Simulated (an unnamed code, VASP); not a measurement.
**Two plane-wave programs on CaF2**

File INCAR:

```
SYSTEM = CaF2
PREC = Accurate ; ENCUT = 600
EDIFF = 1E-6 ; ISMEAR = 0
SIGMA = 0.01 ; LREAL = .False.
LASPH = .True. ; NELM = 120
ALGO = Normal ; ISIF = 2
LWAVE = .False. ; LCHARG = .False.
GGA = PE ; NBANDS = 19
GGA_COMPAT = .False.
```

KPOINTS

```
Automatic mesh
0
Gamma
  4 4 6
  0 0 0
```

File POSCAR:

```
CaF2
1.0
    3.7495730000      0.0000000000      0.0000000000
    0.0000000000      3.7495730000      0.0000000000
    0.0000000000      0.0000000000      3.0228940000
Ca F
1 2
Direct
    0.0000000000      0.0000000000      0.5000000000
    0.0000000000      0.5000000000      0.0000000000
    0.5000000000      0.0000000000      0.0000000000
```

Input for the unnamed code:

```yaml
crystal:
  lattice:
    - [3.749573, 0.0, 0.0]
    - [0.0, 3.749573, 0.0]
    - [0.0, 0.0, 3.022894]
  atoms:
    - { symbol: Ca, position: [0.0, 0.0, 0.5] }
    - { symbol: F, position: [0.0, 0.5, 0.0] }
    - { symbol: F, position: [0.5, 0.0, 0.0] }
basis:
  ecutwfc: 420
kpoints:
  mp_grid: { grid: [4, 4, 6] }
hamiltonian:
  xc: pbe
scf:
  occupations: { method: fixed }
output:
  forces: true
  stress: true
  eigenvalues: true
```

Alike in both runs: task single point; functional PBE; k mesh 4 × 4 × 6; no spin polarisation.

|  | VASP | unnamed code |
| --- | --- | --- |
| version | VASP 6.6.1 | unnamed code |
| potentials or method | VASP PAW PBE potentials, release 64 (Ca_sv, F), cutoff 600 eV | scalar-relativistic, plane waves, PAW |
| occupations | gaussian, width 0.01 eV | fixed |
| valence electrons in the cell | 24 | 24 |

```tsv
	VASP	unnamed code	unnamed code less VASP
gap on the k mesh at the Fermi level (eV)	5.15	5.16	+0.009
least direct gap on the mesh (eV)	5.74	5.75	+0.009
pressure (GPa)	-0.1	-0.2	-0.11
traceless stress, the component that is largest in VASP (GPa)	0.03	-0.09	-0.119
```

Run times:

|  | unnamed code | VASP |
| --- | --- | --- |
| wall time | 2.3 s | not given |
| run on | 1 thread | 1 core |
| processor | not recorded | Intel Xeon 6975P-C |
| launch command | `dft run input.yaml --threads 1 --pin off --max-ram 1331MiB --backend cpu --events-out ev --progress --plain --runs-dir out` | `mpirun -np 1 vasp_std > vasp.out` |

Each time is that of a single run on a shared host, so it is rough. A time includes anything else that the run computed. The unnamed code was a development build.
